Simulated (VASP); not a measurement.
# MgS (F-43m) in VASP: a series of runs, part 2 of 2

VASP 6.6.1. The steps go on from the part before.

## Step 3: Relaxation of cell and atoms, LDA

This run uses another cell than the first one, of 21.86 Å³/atom.

The input, INCAR:

```
SYSTEM = MgS
PREC = Accurate
ENCUT = 600
EDIFF = 1E-7
ISMEAR = 0
SIGMA = 0.01
LREAL = .FALSE.
LASPH = .TRUE.
NELM = 120
ALGO = Normal
ISIF = 3
LWAVE = .FALSE.
LCHARG = .FALSE.
GGA = CA
IBRION = 2
NSW = 80
EDIFFG = -0.001
GGA_COMPAT = .FALSE.
NELMIN = 4
```

The input, KPOINTS:

```
Automatic mesh
0
G
  8 8 8
  0 0 0
```

The input, POSCAR:

```
MgS
1.0
    0.0000000000      2.7962255628      2.7962255628
    2.7962255628      0.0000000000      2.7962255628
    2.7962255628      2.7962255628      0.0000000000
Mg S
1 1
Direct
    0.0000000000      0.0000000000      0.0000000000
    0.7500000000      0.7500000000      0.7500000000
```

Potentials or basis: VASP PAW LDA potentials, release 64 (Mg, S).

Command:

```
> cat potpaw_LDA.64/Mg/POTCAR potpaw_LDA.64/S/POTCAR > POTCAR
> mpirun -np 1 vasp_std > vasp.out
```

OUTCAR:

```text
SYSTEM = MgS
   PREC = Accurate
   ENCUT = 600
   EDIFF = 1E-7
   ISMEAR = 0
   LREAL = .FALSE.
   LASPH = .TRUE.
   NELM = 120
   ISIF = 3
   GGA = CA
   IBRION = 2
   NSW = 80
   EDIFFG = -0.001
   NELMIN = 4

 ion  position               nearest neighbor table
   1  0.000  0.000  0.000-   2 2.42   2 2.42   2 2.42   2 2.42
   2  0.750  0.750  0.750-   1 2.42   1 2.42   1 2.42   1 2.42

  LATTYP: Found a face centered cubic cell.
 ALAT       =     5.5924511256

  Lattice vectors:

 A1 = (   0.0000000000,   2.7962255628,   2.7962255628)
 A2 = (   2.7962255628,   0.0000000000,   2.7962255628)
 A3 = (   2.7962255628,   2.7962255628,   0.0000000000)

Analysis of symmetry for initial positions (statically):
=====================================================================
 Subroutine PRICEL returns:
 Original cell was already a primitive cell.

 Routine SETGRP: Setting up the symmetry group for a
 face centered cubic supercell.

 Subroutine GETGRP returns: Found 24 space group operations
 (whereof 24 operations were pure point group operations)
 out of a pool of 48 trial point group operations.

The static configuration has the point symmetry T_d .

Analysis of symmetry for dynamics (positions and initial velocities):
=====================================================================
 Subroutine PRICEL returns:
 Original cell was already a primitive cell.

 Routine SETGRP: Setting up the symmetry group for a
 face centered cubic supercell.

 Subroutine GETGRP returns: Found 24 space group operations
 (whereof 24 operations were pure point group operations)
 out of a pool of 48 trial point group operations.

The dynamic configuration has the point symmetry T_d .

 Subroutine INISYM returns: Found 24 space group operations
 (whereof 24 operations are pure point group operations),
[... 127 lines left out ...]
 conjugate gradient relaxation of ions
 non-spin polarized calculation
 Gauss-broadening in eV      SIGMA  =   0.01
  energy-cutoff  :      600.00
  volume of cell :       43.73
 maximum number of plane-waves:      1476
   NGX = 15   NGY = 15   NGZ = 15

--------------------------------------- Ionic step        1  -------------------------------------------

 number of electron       7.9999999 magnetization

 Free energy of the ion-electron system (eV)
  ---------------------------------------------------
  ext. energy  EPLUGINS =         0.00000000
  ---------------------------------------------------
  free energy    TOTEN  =        -9.39395572 eV

  energy without entropy =       -9.39395572  energy(sigma->0) =       -9.39395572

------------------------ aborting loop because EDIFF is reached ----------------------------------------

  FORCE on cell =-STRESS in cart. coord.  units (eV):
  Direction    XX          YY          ZZ          XY          YZ          ZX
  --------------------------------------------------------------------------------------
  -------------------------------------------------------------------------------------
  Total       -0.0740732     -0.0740732     -0.0740732      0.0000000     -0.0000000      0.0000000
  in kB       -2.7140944     -2.7140944     -2.7140944      0.0000000     -0.0000000      0.0000000
  external PRESSURE =      -2.7140944 kB  Pullay stress =       0.0000000 kB
[... 59 lines left out ...]
--------------------------------------- Ionic step        3  -------------------------------------------

 number of electron       7.9999999 magnetization

 Free energy of the ion-electron system (eV)
  ---------------------------------------------------
  ext. energy  EPLUGINS =         0.00000000
  ---------------------------------------------------
  free energy    TOTEN  =        -9.39411501 eV

  energy without entropy =       -9.39411501  energy(sigma->0) =       -9.39411501

 E-fermi :   1.2281     XC(G=0):  -8.9194

 val. band max:        1.1601085634   @ k =   0.0000   0.0000   0.0000
 cond. band min:       4.5629692589   @ k =   0.0000   0.0000   0.0000
 fundamental gap:      3.4028606955
 Fermi energy:         1.2280816697

 k-point     1 :       0.0000    0.0000    0.0000
  band No.  band energies     occupation
      1     -10.2193      2.00000
      2       1.1601      2.00000
      3       1.1601      2.00000
      4       1.1601      2.00000
      5       4.5630      0.00000
      6       9.0324      0.00000
      7       9.0324      0.00000
      8       9.0324      0.00000
[... 243 lines left out ...]
 k-point    24 :      -0.3750    0.2500    0.1250
  band No.  band energies     occupation
      1      -9.3278      2.00000
      2      -1.8177      2.00000
      3      -0.2385      2.00000
      4       0.4622      2.00000
      5       7.0734      0.00000
      6       7.5780      0.00000
      7       9.9316      0.00000
      8       9.9515      0.00000

 [... further k-points ...]

------------------------ aborting loop because EDIFF is reached ----------------------------------------

  FORCE on cell =-STRESS in cart. coord.  units (eV):
  Direction    XX          YY          ZZ          XY          YZ          ZX
  --------------------------------------------------------------------------------------
  -------------------------------------------------------------------------------------
  Total        0.0003688      0.0003688      0.0003688      0.0000000      0.0000000      0.0000000
  in kB        0.0135703      0.0135703      0.0135703      0.0000000      0.0000000      0.0000000
  external PRESSURE =       0.0135703 kB  Pullay stress =       0.0000000 kB
[... 17 lines left out ...]
  FREE ENERGIE OF THE ION-ELECTRON SYSTEM (eV)
  ---------------------------------------------------
  free  energy   TOTEN  =        -9.3941150143 eV

  energy  without entropy=       -9.3941150143  energy(sigma->0) =       -9.39411501

 reached required accuracy - stopping structural energy minimisation
```

CONTCAR:

```text
MgS
   1.00000000000000
     0.0000000000000000    2.7922026919700502    2.7922026919700502
     2.7922026919700502   -0.0000000000000000    2.7922026919700502
     2.7922026919700502    2.7922026919700502    0.0000000000000000
  Mg              S
     1     1
Direct
     0.0000000000000000    0.0000000000000000    0.0000000000000000
     0.7500000000000000    0.7500000000000000    0.7500000000000000

  0.00000000E+00  0.00000000E+00  0.00000000E+00
  0.00000000E+00  0.00000000E+00  0.00000000E+00
```

It took 23 s on 1 thread of Intel Xeon 8481C, shared host; peak memory 0.16 GiB.

Results:

* Free energy: -9.3941 eV
* Relaxed volume: 21.77 Å³/atom
* Relaxed cell: a = 3.949 Å, b = 3.949 Å, c = 3.949 Å, α = 60.00°, β = 60.00°, γ = 60.00°
* Space group after relaxing (to 0.1 Å): F-43m (No. 216)
* Energy gained by relaxing: 0.1 meV/atom
* Ionic steps: 3
* Pressure after relaxing: 0.0 GPa
* Band gap on the k mesh: 3.40 eV

The path:
```csv
step,energy change (eV),largest force (eV/Å),pressure (GPa),volume (Å³)
1,0.0000,0.0000,-0.27,43.73
2,-0.0001,0.0000,0.07,43.49
3,-0.0002,0.0000,0.00,43.54
```

Final structure:
```cif
data_structure
_symmetry_space_group_name_H-M 'P 1'
_symmetry_Int_Tables_number 1
_cell_length_a 3.9488
_cell_length_b 3.9488
_cell_length_c 3.9488
_cell_angle_alpha 60.000
_cell_angle_beta 60.000
_cell_angle_gamma 60.000
_cell_volume 43.54
loop_
_atom_site_label
_atom_site_type_symbol
_atom_site_fract_x
_atom_site_fract_y
_atom_site_fract_z
_atom_site_occupancy
Mg1 Mg 0.00000 0.00000 0.00000 1
S1 S 0.75000 0.75000 0.75000 1
```

## Step 4: Relaxation of cell and atoms, LDA, target pressure 40 GPa, at which the enthalpy is minimised

This run uses another cell than the first one, of 21.88 Å³/atom.

The input, INCAR:

```
PREC = Accurate
ENCUT = 600
EDIFF = 1E-7
ISMEAR = 0
SIGMA = 0.01
LREAL = False
LASPH = True
NELM = 120
ALGO = Normal
ISIF = 3
LWAVE = False
LCHARG = False
IBRION = 2
NSW = 80
EDIFFG = -0.001
PSTRESS = 400.0
GGA_COMPAT = False
NELMIN = 4
```

The input, KPOINTS:

```
Automatic mesh
0
Gamma
  8 8 8
```

The input, POSCAR:

```
MgS
1.0
    0.0000000000      2.7969114802      2.7969114802
    2.7969114802      0.0000000000      2.7969114802
    2.7969114802      2.7969114802      0.0000000000
Mg S
1 1
Direct
    0.0000000000      0.0000000000      0.0000000000
    0.7500000000      0.7500000000      0.7500000000
```

Command:

```
> cat potpaw_LDA.64/Mg/POTCAR potpaw_LDA.64/S/POTCAR > POTCAR
> mpirun -np 1 vasp_std > vasp.out
```

Wall time 72 s (1 thread of Intel Xeon (Emerald Rapids), shared host); peak memory 0.17 GiB.

Results (log left out):

| Quantity | Value |
| --- | --- |
| Free energy | -8.2468 eV |
| Relaxed volume | 15.70 Å³/atom |
| Relaxed cell | a = 3.541 Å, b = 3.541 Å, c = 3.541 Å, α = 60.00°, β = 60.00°, γ = 60.00° |
| Space group after relaxing (to 0.1 Å) | F-43m (No. 216) |
| Energy change on relaxing (the run minimises the enthalpy) | +573.5 meV/atom |
| Ionic steps | 17 |
| Pressure after relaxing | 40.0 GPa |
| Band gap on the k mesh | 3.09 eV (least direct gap 4.64 eV) |

Step by step:
| step | energy change (eV) | largest force (eV/Å) | pressure (GPa) | volume (Å³) |
| --- | --- | --- | --- | --- |
| 1 | 0.0000 | 0.0000 | -0.32 | 43.76 |
| 2 | 13.7515 | 0.0000 | 359.86 | 17.33 |
| 3 | 0.7138 | 0.0000 | 28.40 | 33.45 |
| 4 | 0.9666 | 0.0000 | 35.26 | 32.18 |
| 5 | 1.1512 | 0.0000 | 40.11 | 31.39 |
| 6 | 1.0969 | 0.0000 | 38.69 | 31.61 |
| 7 | 1.0998 | 0.0000 | 38.77 | 31.60 |
| 8 | 1.1086 | 0.0000 | 39.00 | 31.56 |
| 9 | 1.1088 | 0.0000 | 39.00 | 31.56 |
| 10 | 1.1092 | 0.0000 | 39.01 | 31.56 |
| 11 | 1.1101 | 0.0000 | 39.04 | 31.56 |
| 12 | 1.1118 | 0.0000 | 39.08 | 31.55 |
| 13 | 1.1153 | 0.0000 | 39.17 | 31.54 |
| 14 | 1.1223 | 0.0000 | 39.35 | 31.51 |
| 15 | 1.1364 | 0.0000 | 39.72 | 31.45 |
| 16 | 1.1650 | 0.0000 | 40.46 | 31.34 |
| 17 | 1.1471 | 0.0000 | 40.00 | 31.41 |

Final structure:
```xyz
2
Lattice="0.0000 2.5042 2.5042 2.5042 0.0000 2.5042 2.5042 2.5042 0.0000" Properties=species:S:1:pos:R:3 pbc="T T T"
Mg    0.0000    0.0000    0.0000
S     3.7563    3.7563    3.7563
```

Levels at points of the mesh, in eV from the valence-band top:
```csv
k point,band 2,band 3,band 4,band 5,band 6,band 7
"(0.00, 0.00, 0.00)",0.00,0.00,0.00,5.32,8.65,8.65
"(0.50, 0.00, 0.00)",-4.72,-0.45,-0.45,6.17,7.82,7.82
"(0.50, 0.50, 0.00)",-4.14,-1.55,-1.55,3.09,5.69,14.83
```

Caveat: the cell is relaxed towards a set pressure, so the run minimises the enthalpy, not the energy; the volume moved by over 15 % at a fixed basis, so the end points are rough.

## Step 5: Summary

```tsv
task	cell	k mesh	gap on the mesh (eV)	pressure (GPa)
single point	a = 3.915 Å, angles 60.0°, 2 atoms	10 × 10 × 10	3.54	1.7
relaxation of cell and atoms	relaxed from a = 3.954 Å, angles 60.0°, 2 atoms	8 × 8 × 8	3.40	0.0
relaxation of cell and atoms	relaxed to 40 GPa from a = 3.955 Å, angles 60.0°, 2 atoms	8 × 8 × 8	3.09	40.0
```

Alike in all rows: level LDA; potentials or basis VASP PAW LDA potentials, release 64 (Mg, S); no spin polarisation; cutoff (eV) 600; smearing gaussian 0.01 eV.

Caveats: the cell is relaxed towards a set pressure, so the run minimises the enthalpy, not the energy (at least some runs); the volume moved by over 15 % at a fixed basis, so the end points are rough (at least some runs).

Absolute energies hang on the potentials; compare differences alone.
